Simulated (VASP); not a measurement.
# PdSeO in VASP: notebook

PdSeO is run at these levels: PBEsol, PBE; tasks: relaxation of cell and atoms, single point.

Everything below comes from runs of VASP 6.6.1. Logs are shortened: lines on timing, memory, paths and dates and some standing lists are left out, and cuts for length are marked.

**1. The cell of the first run**

The cell holds a slab with vacuum, 3 atoms: a = 3.166 Å, b = 3.166 Å, c = 29.766 Å, α = 90.00°, β = 90.00°, γ = 120.00°.

**2. Relaxation of cell and atoms, PBEsol**

Input file INCAR:

```
  ALGO = Normal
  DIPOL = 0.5 0.5 0.302
  EDIFF = 1E-7
  EDIFFG = -0.005
  ENCUT = 600
  GGA = PS
  IBRION = 2
  IDIPOL = 3
  ISIF = 3
  ISMEAR = -1
  LASPH = True
  LCHARG = False
  LDIPOL = True
  LREAL = False
  LWAVE = False
  NELM = 80
  NSW = 80
  PREC = Accurate
  SIGMA = 0.02
```

Input file KPOINTS:

```
k-points
0
Gamma
  12 12 1
```

Input file POSCAR:

```
PdSeO
1.0
    3.1655834627      0.0000000000      0.0000000000
   -1.5827917313      2.7414756965      0.0000000000
    0.0000000000      0.0000000000     29.7664869208
Pd O Se
1 1 1
Direct
    0.3333333333      0.6666666667      0.3108788651
    0.6666666667      0.3333333333      0.3472841539
    0.6666666667      0.3333333333      0.2488973295
```

Potentials or basis: VASP PAW PBE potentials, release 64 (Pd, O, Se).

On the command line:

```
$ cat potpaw_PBE.64/Pd/POTCAR potpaw_PBE.64/O/POTCAR potpaw_PBE.64/Se/POTCAR > POTCAR
$ mpirun -np 1 vasp_std > vasp.out
```

OUTCAR:

```text
EDIFF = 1E-7
   EDIFFG = -0.005
   ENCUT = 600
   GGA = PS
   IBRION = 2
   ISIF = 3
   ISMEAR = -1
   LASPH = True
   LREAL = False
   NELM = 80
   NSW = 80
   PREC = Accurate

 ion  position               nearest neighbor table
   1  0.333  0.667  0.311-   2 2.12   2 2.12   2 2.12   3 2.60   3 2.60   3 2.60
   2  0.667  0.333  0.347-   1 2.12   1 2.12   1 2.12
   3  0.667  0.333  0.249-   1 2.60   1 2.60   1 2.60

  LATTYP: Found a hexagonal cell.
 ALAT       =     3.1655834627
 C/A-ratio  =     9.4031597244

  Lattice vectors:

 A1 = (   3.1655834627,   0.0000000000,   0.0000000000)
 A2 = (  -1.5827917313,   2.7414756965,   0.0000000000)
 A3 = (   0.0000000000,   0.0000000000,  29.7664869208)

Analysis of symmetry for initial positions (statically):
=====================================================================
 Subroutine PRICEL returns:
 Original cell was already a primitive cell.

 Routine SETGRP: Setting up the symmetry group for a
 hexagonal supercell.

 Subroutine GETGRP returns: Found  6 space group operations
 (whereof  6 operations were pure point group operations)
 out of a pool of 24 trial point group operations.

The static configuration has the point symmetry C_3v.

Analysis of symmetry for dynamics (positions and initial velocities):
=====================================================================
 Subroutine PRICEL returns:
 Original cell was already a primitive cell.

 Routine SETGRP: Setting up the symmetry group for a
 hexagonal supercell.

 Subroutine GETGRP returns: Found  6 space group operations
 (whereof  6 operations were pure point group operations)
 out of a pool of 24 trial point group operations.

The dynamic configuration has the point symmetry C_3v.

 Subroutine INISYM returns: Found  6 space group operations
 (whereof  6 operations are pure point group operations),
 and found     1 'primitive' translations

----------------------------------------------------------------------------------------

                                     Primitive cell

  volume of cell :     258.3246

[... 110 lines left out ...]
   LHFCALC =     F    Hartree Fock is set to
   AEXX    =    0.0000 exact exchange contribution
   IVDW    =     0    specifies the selected vdW correction
   LEPSILON=     F    determine dielectric tensor
   LRPA    =     F    only Hartree local field effects (RPA)
 conjugate gradient relaxation of ions
 non-spin polarized calculation
  energy-cutoff  :      600.00
  volume of cell :      258.32
 maximum number of plane-waves:      8665
 NGX is ok and might be reduce to    28
   NGX = 13   NGY = 13   NGZ =119

--------------------------------------- Ionic step        1  -------------------------------------------

 number of electron      22.0000003 magnetization

 dipolmoment           0.000000      0.000000      0.119740 electrons x Angstroem

 Free energy of the ion-electron system (eV)
  ---------------------------------------------------
  ext. energy  EPLUGINS =         0.00000000
  ---------------------------------------------------
  free energy    TOTEN  =       -14.18491710 eV

  energy without entropy =      -14.17153887  energy(sigma->0) =      -14.17822799

------------------------ aborting loop because EDIFF is reached ----------------------------------------

  FORCE on cell =-STRESS in cart. coord.  units (eV):
  Direction    XX          YY          ZZ          XY          YZ          ZX
  --------------------------------------------------------------------------------------
  -------------------------------------------------------------------------------------
  Total       -1.7509431     -1.7509431     -1.2468537     -0.0000000      0.0000000      0.0000000
  in kB      -10.8596758    -10.8596758     -7.7332191     -0.0000000      0.0000000      0.0000000
  external PRESSURE =      -9.8175235 kB  Pullay stress =       0.0000000 kB
[... 96 lines left out ...]
  energy  without entropy=      -14.2072877615  energy(sigma->0) =      -14.21376847

 dipolmoment          -0.000000      0.000000     -0.024102 electrons x Angstroem

[... ionic steps 4 to 47 ...]

--------------------------------------- Ionic step       48  -------------------------------------------

 number of electron      21.9999999 magnetization

------------------------ aborting loop because EDIFF is reached ----------------------------------------
[... 71 lines left out ...]
 number of electron      21.9999999 magnetization

 dipolmoment           0.000000     -0.000000      0.116978 electrons x Angstroem

 Free energy of the ion-electron system (eV)
  ---------------------------------------------------
  ext. energy  EPLUGINS =         0.00000000
  ---------------------------------------------------
  free energy    TOTEN  =       -14.23369037 eV

  energy without entropy =      -14.22005322  energy(sigma->0) =      -14.22687179

 E-fermi :  -2.8642     XC(G=0):  -3.3849

 val. band max:       -2.8672685782   @ k =   0.1667   0.0833   0.0000
 cond. band min:      -2.8378575071   @ k =   0.2500  -0.0000   0.0000
 fundamental gap:      0.0294110712
 Fermi energy:        -2.8642459635

 k-point     1 :       0.0000    0.0000    0.0000
  band No.  band energies     occupation
      1     -21.2027      2.00000
      2     -18.1104      2.00000
      3      -9.2965      2.00000
      4      -8.2580      2.00000
      5      -8.2580      2.00000
      6      -7.0803      2.00000
      7      -6.3784      2.00000
      8      -6.3784      2.00000
      9      -3.9297      2.00000
     10      -2.6790      0.00019
     11      -2.6790      0.00019
     12      -0.7818      0.00000
     13      -0.7818      0.00000
     14       0.5014      0.00000
[... 313 lines left out ...]
      4      -8.5298      2.00000
      5      -7.8695      2.00000
      6      -7.8290      2.00000
      7      -6.7057      2.00000
      8      -6.5132      2.00000
      9      -5.9386      2.00000
     10      -5.0371      2.00000
     11      -3.1553      2.00000
     12      -3.1402      2.00000
     13      -2.2904      0.00000
     14       3.1139      0.00000
     15       3.8473      0.00000

------------------------ aborting loop because EDIFF is reached ----------------------------------------

 vacuum level on the upper side and lower side of the slab       (xc-potential included)         1.096        -1.419

  FORCE on cell =-STRESS in cart. coord.  units (eV):
  Direction    XX          YY          ZZ          XY          YZ          ZX
  --------------------------------------------------------------------------------------
  -------------------------------------------------------------------------------------
  Total        0.0017907      0.0017907     -0.0028196      0.0000000      0.0000000     -0.0000000
  in kB        0.0161364      0.0161364     -0.0254080      0.0000000      0.0000000     -0.0000000
  external PRESSURE =       0.0022882 kB  Pullay stress =       0.0000000 kB
[... 18 lines left out ...]
  FREE ENERGIE OF THE ION-ELECTRON SYSTEM (eV)
  ---------------------------------------------------
  free  energy   TOTEN  =       -14.2336903695 eV

  energy  without entropy=      -14.2200532205  energy(sigma->0) =      -14.22687179

 reached required accuracy - stopping structural energy minimisation

 vacuum level on the upper side and lower side of the slab         4.135         1.576
```

CONTCAR:

```text
PdSeO
   1.00000000000000
     3.0860057300617383   -0.0000000000014731   -0.0000000000000029
    -1.5430028649833858    2.6725593584602496    0.0000000000000002
     0.0000000000000225   -0.0000000000000066   21.5578539156305027
  Pd              O               Se
     1     1     1
Direct
     0.3333333332999970    0.6666666667000030    0.3144705311097725
     0.6666666667000030    0.3333333332999970    0.3648447162089367
     0.6666666667000030    0.3333333332999970    0.2277451011812873

  0.00000000E+00  0.00000000E+00  0.00000000E+00
  0.00000000E+00  0.00000000E+00  0.00000000E+00
  0.00000000E+00  0.00000000E+00  0.00000000E+00
```

It took 71 min on 1 thread of Intel Xeon Platinum 8488C (Sapphire Rapids), shared host; peak memory 0.56 GiB.

What came out:

```
Free energy                           : -14.2337 eV
Relaxed cell                          : a = 3.086 Å, b = 3.086 Å, c = 21.558 Å, α = 90.00°, β = 90.00°, γ = 120.00°
Space group after relaxing (to 0.1 Å) : P3m1 (No. 156)
Energy gained by relaxing             : 16.3 meV/atom
Ionic steps                           : 50
Band gap on the k mesh                : zero (bands 11 and 12 overlap by 0.47 eV)
```

Step by step:
```tsv
step	energy change (eV)	largest force (eV/Å)	pressure (GPa)	volume (Å³)
1	0.0000	0.4424	-0.98	258.32
3	-0.0353	0.1117	-0.03	248.86
5	-0.0374	0.0850	0.00	248.04
7	-0.0401	0.0449	-0.03	246.65
9	-0.0402	0.0284	-0.04	246.70
11	-0.0402	0.0076	0.00	246.33
13	-0.0403	0.0068	0.00	246.29
15	-0.0403	0.0174	-0.01	246.14
17	-0.0404	0.0216	0.00	245.85
19	-0.0405	0.0409	0.03	244.57
21	-0.0405	0.0366	0.03	244.41
23	-0.0407	0.0305	0.00	243.69
25	-0.0409	0.0354	-0.03	242.24
27	-0.0416	0.0510	0.00	237.76
29	-0.0418	0.1832	0.23	219.86
31	-0.0419	0.1825	0.23	219.37
33	-0.0422	0.1803	0.22	217.15
35	-0.0428	0.1916	0.23	208.26
37	-0.0424	0.2187	0.26	194.40
39	-0.0444	0.1802	-0.05	186.59
41	-0.0462	0.1104	-0.06	184.71
43	-0.0467	0.1693	0.01	176.32
45	-0.0482	0.0506	-0.02	179.61
47	-0.0487	0.0206	0.01	177.75
49	-0.0488	0.0087	-0.01	177.87
50	-0.0488	0.0005	0.00	177.80
```

Final structure:
```
Pd O Se
1.0
     3.08601    0.00000    0.00000
    -1.54300    2.67256    0.00000
     0.00000    0.00000   21.55785
Pd O Se
1 1 1
Cartesian
  0.0000 1.7817 6.7793
  1.5430 0.8909 7.8653
  1.5430 0.8909 4.9097
```

Levels at points of the mesh, in eV from the Fermi level:
```csv
k point,band 8,band 9,band 10,band 11,band 12,band 13,band 14,band 15
"(0.00, 0.00, 0.00)",-3.51,-1.07,0.19,0.19,2.08,2.08,3.37,4.67
"(0.50, 0.00, 0.00)",-2.69,-2.32,-1.41,-1.04,0.28,1.17,4.68,6.65
```

Caveat: the volume moved by over 15 % at a fixed basis, so the end points are rough; the relaxation moved the vacuum too, so the length across it says nothing of the material; the PAW data sets were made with another functional, which shifts forces and pressure a little.

**3. Single point, PBE, non-collinear spin, zero start, spin-orbit coupling**

This run uses another cell than the first one.

Input file INCAR:

```
PREC = Accurate ; ENCUT = 520
EDIFF = 1E-6 ; ISMEAR = -1
SIGMA = 0.02 ; LREAL = False
LASPH = True ; NELM = 150
ALGO = Normal ; ISIF = 2
LWAVE = False ; LCHARG = False
LNONCOLLINEAR = True ; MAGMOM = 0 0 0 0 0 0 0 0 0
LORBIT = 11 ; LSORBIT = True
GGA_COMPAT = False ; LORBMOM = True
LMAXMIX = 4 ; LDIPOL = True
IDIPOL = 3 ; DIPOL = 0.5 0.5 0.302
GGA = PE ; NBANDS = 35
```

Input file KPOINTS:

```
regular mesh
0
Gamma
  12 12 1
```

Input file POSCAR:

```
PdSeO
1.0
    3.1712542349      0.0000000000      0.0000000000
   -1.5856271174      2.7463867293      0.0000000000
    0.0000000000      0.0000000000     29.7664869208
Pd O Se
1 1 1
Direct
    0.3333333333      0.6666666667      0.3100878569
    0.6666666667      0.3333333333      0.3463461745
    0.6666666667      0.3333333333      0.2506263171
```

Potentials or basis: VASP PAW PBE potentials, release 64 (Pd, O, Se).

On the command line:

```
$ cat potpaw_PBE.64/Pd/POTCAR potpaw_PBE.64/O/POTCAR potpaw_PBE.64/Se/POTCAR > POTCAR
$ mpirun -np 1 vasp_ncl > vasp.out
```

OUTCAR:

```text
PREC = Accurate
   ENCUT = 520
   EDIFF = 1E-6
   ISMEAR = -1
   LREAL = False
   LASPH = True
   NELM = 150
   ISIF = 2
   LNONCOLLINEAR = True
   LORBIT = 11
   LSORBIT = True
   GGA = PE

 ion  position               nearest neighbor table
   1  0.333  0.667  0.310-   2 2.13   2 2.13   2 2.13   3 2.55   3 2.55   3 2.55
   2  0.667  0.333  0.346-   1 2.13   1 2.13   1 2.13
   3  0.667  0.333  0.251-   1 2.55   1 2.55   1 2.55

  LATTYP: Found a hexagonal cell.
 ALAT       =     3.1712542349
 C/A-ratio  =     9.3863451858

  Lattice vectors:

 A1 = (   3.1712542349,   0.0000000000,   0.0000000000)
 A2 = (  -1.5856271174,   2.7463867293,   0.0000000000)
 A3 = (   0.0000000000,   0.0000000000,  29.7664869208)
[... 1215 lines left out ...]
     0.0000000     0.0000000     0.0000000     0.0000000     0.0000000     0.0000000     0.0000000
     0.0000000     0.0000000     0.0000000     0.0000000     0.0000000     0.0000000     0.0000000
     0.0000000     0.0000000     0.0000000     0.0000000     0.0000000     0.0000000     0.0000000
     0.0000000     0.0000000     0.0000000     0.0000000     0.0000000     0.0000000     0.0000000
     0.0000000     0.0000000     0.0000000     0.0000000     0.0000000     0.0000000     0.0000000

 total charge

# of ion       s       p       d       tot
------------------------------------------
    1        0.428   0.590   8.344   9.361
    2        1.599   3.211   0.000   4.810
    3        1.516   2.139   0.059   3.713
--------------------------------------------------
tot          3.543   5.940   8.402  17.884

 magnetization (x)

# of ion       s       p       d       tot
------------------------------------------
    1       -0.000   0.000  -0.000  -0.000
    2        0.000   0.000   0.000   0.000
    3       -0.000  -0.000   0.000  -0.000
--------------------------------------------------
tot         -0.000   0.000  -0.000  -0.000

 magnetization (y)

# of ion       s       p       d       tot
------------------------------------------
    1        0.000   0.000   0.000   0.000
    2       -0.000   0.000   0.000  -0.000
    3        0.000   0.000   0.000   0.000
--------------------------------------------------
tot         -0.000   0.000   0.000  -0.000

 magnetization (z)

# of ion       s       p       d       tot
------------------------------------------
    1       -0.000   0.000   0.000   0.000
    2        0.000   0.000   0.000   0.000
    3       -0.000   0.000   0.000  -0.000
--------------------------------------------------
tot         -0.000   0.000   0.000   0.000
```

Run time: 21 min. Hardware: 1 thread of Intel Xeon (Emerald Rapids), shared host; peak memory 1.2 GiB.

Results:

| Item | Value |
| --- | --- |
| Free energy | -12.8997 eV |
| Largest force | 0.402 eV/Å |
| Net moment | 0.00 μB per cell |
| Valence electrons inside the program's atomic spheres | Pd 9.36; O 4.81; Se 3.71 |

Forces on the atoms (eV/Å):
```
Pd   0.000  0.000  0.206
O    0.000  0.000  0.196
Se   0.000  0.000 -0.402
```

Moments on the atoms (μB; x, y, z):
```
Pd  0.00 0.00 0.00
O   0.00 0.00 0.00
Se  0.00 0.00 0.00
```

The gap in the log of VASP goes by the Fermi energy; the results here count the filled bands.